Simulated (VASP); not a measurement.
# Hf30SiO64 (a cell with a defect) in VASP: single point with PBE

Aim: the single point of Hf30SiO64 (a cell with a defect) with PBE.

Everything below comes from runs of VASP 6.6.1. Logs are shortened: lines on timing, memory, paths and dates and some standing lists are left out, and cuts for length are marked.

**1. The cell of the first run**

The cell holds a defect, 95 atoms: a = 10.323 Å, b = 10.425 Å, c = 10.705 Å, α = 90.00°, β = 99.66°, γ = 90.00°.

**2. Single point, PBE**

INCAR reads:

```
ALGO     = Normal         # electronic algorithm
EDIFF    = 1E-6           # SCF threshold, eV
ENCUT    = 520            # plane-wave cutoff, eV
GGA      = PE             # functional
GGA_COMPAT= F            
ISIF     = 2              # what is computed and relaxed
ISMEAR   = -1             # smearing method
LASPH    = T              # aspherical terms in the spheres
LCHARG   = F              # write CHGCAR
LREAL    = Auto         
LWAVE    = F              # write WAVECAR
NBANDS   = 397            # bands
NELECT   = 692.0        
NELM     = 120            # most SCF steps
PREC     = Accurate       # precision mode
SIGMA    = 0.01           # smearing width, eV
```

KPOINTS reads:

```
k-points
0
Gamma
  1 1 1
```

POSCAR reads:

```
Hf30SiO64
1.0
   10.3232443400      0.0000000000     -0.0100672100
    0.0000000000     10.4249879500      0.0000000000
   -1.7858212400      0.0000000000     10.5551946600
Hf Si O
30 1 64
Direct
    0.1378303157      0.2355045408      0.3560608485
    0.3535555525      0.2791916896      0.1500432128
    0.1356836787      0.0242784933      0.1063817383
    0.1356880496      0.2297392584      0.8549925691
    0.3622962117      0.4790301940      0.8946541126
    0.3563413222      0.2667592532      0.6478310996
    0.1337279795      0.0186712926      0.6052882465
    0.1431966700      0.7194969468      0.3505021660
    0.3595777220      0.9778895716      0.3975900094
    0.3591814883      0.7697335516      0.1461105176
    0.1382795777      0.5223682777      0.1031479878
    0.1372288525      0.7287518256      0.8493643936
    0.3622284059      0.9779180608      0.8973638038
    0.3686562104      0.7646527783      0.6444856356
    0.1449061149      0.5171046744      0.5978584009
    0.6408761799      0.2289488498      0.3598794676
    0.8564465545      0.4823027158      0.4021920167
    0.8608894790      0.2757403667      0.1480716183
    0.6335305684      0.0267822852      0.1053587282
    0.6403040117      0.2336508216      0.8536351403
    0.8582632552      0.4809941291      0.8929753188
    0.8579565854      0.2790277566      0.6472156553
    0.6380960094      0.0213982981      0.6060074733
    0.6406162146      0.7306617558      0.3552123233
    0.8642190951      0.9756736457      0.3974075714
    0.8594258653      0.7713677981      0.1448931138
    0.6364459847      0.5233986865      0.1047262766
    0.6361454886      0.7236260642      0.8446211081
    0.8606777620      0.9755546048      0.8950973363
    0.8567615593      0.7600296555      0.6444407155
    0.4461663993      0.4745015557      0.4473464302
    0.2095978053      0.3557478453      0.5018135843
    0.2750846675      0.1244892566      0.2655127097
    0.2723369780      0.1341434644      0.0165359029
    0.2056724741      0.3686744789      0.2259253026
    0.0264054627      0.1601147174      0.1758401327
    0.4620119749      0.4191283502      0.0808779183
    0.4573136680      0.3563988772      0.3442845906
    0.0328527297      0.0850235036      0.4248144994
    0.2254328741      0.3740106961      0.9874452169
    0.2735237489      0.1207774058      0.7648920632
    0.2758177518      0.1203045995      0.5154581124
    0.2256264210      0.3791050905      0.7425752609
    0.0319369558      0.1633671912      0.6757064882
    0.4590373538      0.4120797089      0.5842279962
    0.4638458107      0.3312432606      0.8299311302
    0.0313121648      0.0878982311      0.9263066709
    0.2243114977      0.8625198459      0.4860505520
    0.2671945689      0.6290872499      0.2441391170
    0.2779015375      0.6305581389      0.0038886723
    0.2230291464      0.8832794862      0.2383415335
    0.0259207615      0.6604976459      0.1730275953
    0.4634261881      0.9217203939      0.0800476387
    0.4649859761      0.8368696484      0.3268081000
    0.0389700777      0.5817123271      0.4226714394
    0.2238084640      0.8726888744      0.9886613618
    0.2771400300      0.6199751051      0.7560091769
    0.2904170906      0.6148905908      0.5030641178
    0.2239663823      0.8791113279      0.7378536320
    0.0369670484      0.6647690178      0.6712966822
    0.4643443898      0.9180220683      0.5764684450
    0.4641514704      0.8372213994      0.8299268742
    0.0360395422      0.5864717570      0.9238315476
    0.7327098977      0.3628258390      0.4853511005
    0.7715210624      0.1225746261      0.2651902835
    0.7736978342      0.1318860038      0.0136837816
    0.7197370611      0.3804499362      0.2403608674
    0.5293303844      0.1730536293      0.1809239850
    0.9630497644      0.4143823495      0.0735224929
    0.9629462698      0.3367633629      0.3259355505
    0.5298687692      0.0907659562      0.4260699537
    0.7196925141      0.3740839816      0.9937706157
    0.7753125500      0.1175204236      0.7628310508
    0.7744216761      0.1264251821      0.5141013918
    0.7351809342      0.3681826798      0.7543741709
    0.5330563368      0.1643823483      0.6761509967
    0.9664899582      0.4188839374      0.5786043796
    0.9744664839      0.3423371823      0.8249059766
    0.5322056204      0.0870662877      0.9274560196
    0.7185385095      0.8758544416      0.4880396662
    0.7721696429      0.6208631637      0.2565082579
    0.7734498803      0.6277809654      0.0124777881
    0.7238964781      0.8806489796      0.2388846155
    0.5345869871      0.6720887385      0.1698507566
    0.9668109941      0.9126173618      0.0749980569
    0.9667344053      0.8337471508      0.3244515548
    0.5336888544      0.5904634163      0.4165889782
    0.7234695772      0.8735092111      0.9888639344
    0.7931714438      0.6329112352      0.7739781488
    0.7914818116      0.6424090879      0.4949314704
    0.7242456807      0.8790956924      0.7381053012
    0.5359580526      0.6760990069      0.6752276800
    0.9638094210      0.9117439795      0.5749103704
    0.9705769228      0.8403532016      0.8249424366
    0.5336199248      0.5827767887      0.9226919425
```

Potentials or basis: VASP PAW PBE potentials, release 64 (Hf_pv, Si, O).

On the command line:

```console
cat potpaw_PBE.64/Hf_pv/POTCAR potpaw_PBE.64/Si/POTCAR potpaw_PBE.64/O/POTCAR > POTCAR
mpirun -np 1 vasp_gam > vasp.out
```

OUTCAR:

```text
EDIFF = 1E-6
   ENCUT = 520
   GGA = PE
   ISIF = 2
   ISMEAR = -1
   LASPH = T
   LREAL = Auto
   NELECT = 692.0
   NELM = 120
   PREC = Accurate

 ion  position               nearest neighbor table
   1  0.138  0.236  0.356-  32 2.04  70 2.07  39 2.11  35 2.16  33 2.18  36 2.22  42 2.36  18 3.34
                             2 3.42   3 3.46   7 3.50   9 3.51   6 3.55
   2  0.354  0.279  0.150-  37 2.05  35 2.07  68 2.10  34 2.15  40 2.23  33 2.26  38 2.32  11 3.35
                             1 3.42  16 3.45   5 3.45   3 3.46   4 3.59
   3  0.136  0.024  0.106-  36 2.03  85 2.08  51 2.13  47 2.15  34 2.16  33 2.29  56 2.30  29 3.36
                             4 3.44   1 3.46   2 3.46  10 3.50  13 3.53   9 3.59
   4  0.136  0.230  0.855-  78 2.02  47 2.05  44 2.15  40 2.17  41 2.17  43 2.26  34 2.27  22 3.36
                             3 3.44   6 3.46   7 3.46   5 3.47  13 3.49   2 3.59
   5  0.362  0.479  0.895-  46 2.05  95 2.05  40 2.16  57 2.17  37 2.18  43 2.23  50 2.23  27 3.34
                             6 3.44   2 3.45  12 3.47   4 3.47  11 3.50  15 3.59
   6  0.356  0.267  0.648-  45 2.03  76 2.09  42 2.15  43 2.16  46 2.18  32 2.19  41 2.23  31 3.29
                            20 3.38  15 3.39   7 3.44   5 3.44   4 3.46   1 3.55
   7  0.134  0.019  0.605-  44 2.05  93 2.06  59 2.13  39 2.15  42 2.16  41 2.30  48 2.36  25 3.29
                             6 3.44   4 3.46   1 3.50   9 3.51  14 3.57  13 3.61
   8  0.143  0.719  0.351-  55 2.02  49 2.08  48 2.15  86 2.16  52 2.16  58 2.31  51 2.32  11 3.35
                            15 3.38  26 3.40  10 3.42   9 3.48  14 3.62
   9  0.360  0.978  0.398-  54 2.05  71 2.09  61 2.13  33 2.16  48 2.18  42 2.22  51 2.25  23 3.36
                            14 3.44  10 3.46   8 3.48   7 3.51   1 3.51   3 3.59
  10  0.359  0.770  0.146-  84 2.06  53 2.10  49 2.12  50 2.17  54 2.17  51 2.19  56 2.27  24 3.38
                             8 3.42  11 3.42  13 3.44   9 3.46   3 3.50  12 3.62
  11  0.138  0.522  0.103-  52 2.07  69 2.11  35 2.11  63 2.14  49 2.15  50 2.23  40 2.26   8 3.35
                             2 3.35  21 3.38  10 3.42  12 3.46   5 3.50
  12  0.137  0.729  0.849-  63 2.05  94 2.06  60 2.12  56 2.20  57 2.20  59 2.25  50 2.26  30 3.34
                            11 3.46  13 3.46   5 3.47  15 3.49  14 3.52  10 3.62
  13  0.362  0.978  0.897-  62 2.01  79 2.07  53 2.14  41 2.15  56 2.16  59 2.28  34 2.35  19 3.31
                            10 3.44  12 3.46   4 3.49  14 3.51   3 3.53   7 3.61
  14  0.369  0.765  0.644-  92 1.94  61 2.07  62 2.20  57 2.23  58 2.23  59 2.27  48 2.30  28 3.23
                             9 3.44  15 3.44  13 3.51  12 3.52   7 3.57   8 3.62
  15  0.145  0.517  0.598-  77 2.09  55 2.12  60 2.13  32 2.14  43 2.18  58 2.20  57 2.26  17 3.36
                             8 3.38   6 3.39  14 3.44  12 3.49   5 3.59
  16  0.641  0.229  0.360-  71 2.04  64 2.06  65 2.13  68 2.14  74 2.24  67 2.27  38 2.30  23 3.41
                            17 3.43  19 3.44   2 3.45  31 3.48  25 3.48  18 3.50  22 3.53
  17  0.856  0.482  0.402-  64 2.09  90 2.11  70 2.12  55 2.13  77 2.14  81 2.20  67 2.30  15 3.36
                            22 3.37  24 3.40  16 3.43  18 3.48  27 3.61
[... 407 lines left out ...]
   IALGO  =     38    algorithm
   IMIX   =      4    mixing-type and parameters
     AMIX     =   0.40;   BMIX     =  1.00
     AMIX_MAG =   1.60;   BMIX_MAG =  1.00
  volume/ion in A,a.u.               =      11.96        80.68
  Fermi-wavevector in a.u.,A,eV,Ry     =   1.387868  2.622690 26.207227  1.926177
  Thomas-Fermi vector in A             =   2.512048
   LORBIT       =      0    0 simple, 1 ext, 2 COOP (PROOUT), +10 PAW based schemes
   GGA     = PE    functional components
   LHFCALC =     F    Hartree Fock is set to
   AEXX    =    0.0000 exact exchange contribution
   IVDW    =     0    specifies the selected vdW correction
   LEPSILON=     F    determine dielectric tensor
   LRPA    =     F    only Hartree local field effects (RPA)
 non-spin polarized calculation
  energy-cutoff  :      520.00
  volume of cell :     1135.76
 maximum number of plane-waves:     15281
 NGX is ok and might be reduce to    80
   NGX = 39   NGY = 39   NGZ = 39

 number of electron     692.0000018 magnetization

 Free energy of the ion-electron system (eV)
  ---------------------------------------------------
  ext. energy  EPLUGINS =         0.00000000
  ---------------------------------------------------
  free energy    TOTEN  =      -930.24264927 eV

  energy without entropy =     -930.24264927  energy(sigma->0) =     -930.24264927

 E-fermi :   3.0571     XC(G=0): -11.1796

 val. band max:        2.7776940986   @ k =   0.0000   0.0000   0.0000
 cond. band min:       6.4827229120   @ k =   0.0000   0.0000   0.0000
 fundamental gap:      3.7050288133
 Fermi energy:         3.0571033665

 k-point     1 :       0.0000    0.0000    0.0000
  band No.  band energies     occupation
      1     -27.0416      2.00000
      2     -27.0085      2.00000
      3     -26.9817      2.00000
      4     -26.9794      2.00000
      5     -26.9764      2.00000
      6     -26.9572      2.00000
[... 350 lines left out ...]
    357       7.4747      0.00000
    358       7.5262      0.00000
 [bands above 358 left out]

------------------------ aborting loop because EDIFF is reached ----------------------------------------

  FORCE on cell =-STRESS in cart. coord.  units (eV):
  Direction    XX          YY          ZZ          XY          YZ          ZX
  --------------------------------------------------------------------------------------
  -------------------------------------------------------------------------------------
  Total       11.4454567      8.1294970     14.8867701      4.9192756     -3.5440559     -0.9564687
  in kB       16.1457178     11.4680058     21.0002619      6.9394553     -4.9994794     -1.3492580
  external PRESSURE =      16.2046618 kB  Pullay stress =       0.0000000 kB

 VOLUME and BASIS-vectors are now :
 -----------------------------------------------------------------------------
  energy-cutoff  :      520.00
  volume of cell :     1135.76
      direct lattice vectors                 reciprocal lattice vectors
    10.323244340  0.000000000 -0.010067210     0.096884757  0.000000000  0.016391821
     0.000000000 10.424987950  0.000000000     0.000000000  0.095923372  0.000000000
    -1.785821240  0.000000000 10.555194660     0.000092406  0.000000000  0.094755715

 POSITION                                       TOTAL-FORCE (eV/Angst)
 -----------------------------------------------------------------------------------
      0.78700      2.45513      3.75690        -0.057141      0.009022     -0.056611
      3.38189      2.91057      1.58018        -0.002773      0.011885      0.015725
      1.21072      0.25310      1.12151        -0.068116      0.008833     -0.055398
     -0.12612      2.39503      9.02325        -0.055338      0.008874     -0.066163
      2.14238      4.99388      9.43960         0.039560     -0.017984      0.054522
      2.52169      2.78096      6.83440         0.048250      0.041748      0.054490
[... 87 lines left out ...]
      8.54630      8.76067      8.69766        -0.014191     -0.012760     -0.010676
      3.86093      6.07544      9.73382         0.004290     -0.009023      0.037700
 -----------------------------------------------------------------------------------
    total drift:                               -0.009089      0.016963     -0.002506

  FREE ENERGIE OF THE ION-ELECTRON SYSTEM (eV)
  ---------------------------------------------------
  free  energy   TOTEN  =      -930.2426492699 eV

  energy  without entropy=     -930.2426492699  energy(sigma->0) =     -930.24264927
```

Wall time 26 min (1 thread of Intel Xeon 8259CL, shared host); peak memory 1.1 GiB.

What came out:

```
Free energy   : -930.2426 eV
Largest force : 0.260 eV/Å
```

Forces in eV/Å, atoms in the order of the input:
```
Hf  -0.057  0.009 -0.057
Hf  -0.003  0.012  0.016
Hf  -0.068  0.009 -0.055
Hf  -0.055  0.009 -0.066
Hf   0.040 -0.018  0.055
Hf   0.048  0.042  0.054
Hf  -0.055  0.031 -0.050
Hf  -0.058 -0.027 -0.076
Hf   0.051 -0.015  0.072
Hf   0.034 -0.006  0.071
Hf  -0.051  0.010 -0.030
Hf  -0.062 -0.018 -0.063
Hf   0.067 -0.029  0.053
Hf   0.086  0.023  0.074
Hf  -0.072 -0.034 -0.067
Hf   0.008 -0.028 -0.030
Hf   0.043 -0.010  0.084
Hf   0.057  0.021  0.057
Hf  -0.067  0.021 -0.064
Hf  -0.027  0.017 -0.073
Hf   0.053 -0.008  0.015
Hf   0.037  0.053  0.045
Hf  -0.041  0.009 -0.059
Hf  -0.053 -0.047 -0.017
Hf   0.052 -0.021  0.070
Hf   0.054 -0.004  0.056
Hf  -0.040  0.016 -0.063
Hf  -0.043 -0.024 -0.090
Hf   0.057 -0.018  0.037
Hf   0.049 -0.017  0.050
Si  -0.024  0.033 -0.004
O   -0.018 -0.038  0.029
O   -0.048  0.010  0.016
O   -0.054  0.011  0.019
O    0.036 -0.041 -0.060
O    0.025  0.011  0.020
O    0.000  0.003 -0.032
O    0.056 -0.121 -0.111
O    0.005 -0.018  0.047
O    0.048  0.002 -0.003
O   -0.042  0.010  0.010
O   -0.033 -0.012  0.016
O    0.052 -0.004 -0.010
O    0.030 -0.003  0.040
O   -0.132 -0.171  0.130
O   -0.012  0.006 -0.036
O    0.021 -0.009  0.040
O    0.057 -0.010 -0.026
O   -0.079  0.094 -0.085
O   -0.037  0.001 -0.004
O    0.050  0.013 -0.016
O    0.021  0.014  0.031
O    0.000  0.004 -0.047
O   -0.018  0.006 -0.033
O    0.033  0.010  0.051
O    0.054  0.001 -0.009
O   -0.040  0.004 -0.001
O   -0.092  0.050  0.050
O    0.019  0.006 -0.004
O    0.007  0.009  0.054
O   -0.006 -0.001 -0.050
O   -0.026  0.007 -0.022
O    0.023  0.001  0.040
O    0.090 -0.070 -0.068
O   -0.055  0.003  0.007
O   -0.050  0.008  0.015
O    0.048 -0.002 -0.016
O    0.018  0.003  0.038
O   -0.021 -0.003 -0.032
O   -0.010 -0.012 -0.046
O    0.024 -0.013  0.031
O    0.033 -0.002  0.003
O   -0.054 -0.012  0.016
O   -0.067 -0.001  0.009
O    0.072 -0.095  0.087
O    0.012 -0.001  0.038
O   -0.016  0.001 -0.049
O   -0.013 -0.030 -0.029
O    0.011 -0.016  0.051
O    0.038  0.006 -0.018
O   -0.049  0.010 -0.001
O   -0.044  0.005  0.022
O    0.055 -0.002 -0.006
O    0.008 -0.011  0.034
O   -0.017  0.010 -0.032
O   -0.029  0.011 -0.036
O    0.153  0.185 -0.098
O    0.066  0.000  0.000
O   -0.019  0.043  0.048
O    0.013  0.029 -0.036
O    0.040  0.005 -0.004
O   -0.082  0.115  0.111
O   -0.003  0.018 -0.058
O   -0.014 -0.013 -0.011
O    0.004 -0.009  0.038
```

Caveat: the k points lie up to 0.62 Å⁻¹ apart; the cell carries a net charge on a neutralising background, which shifts energy and pressure; the cell is charged against a uniform background, so pressure and absolute levels hang on convention; spin-orbit coupling is left out, which moves the levels of the heavy elements.
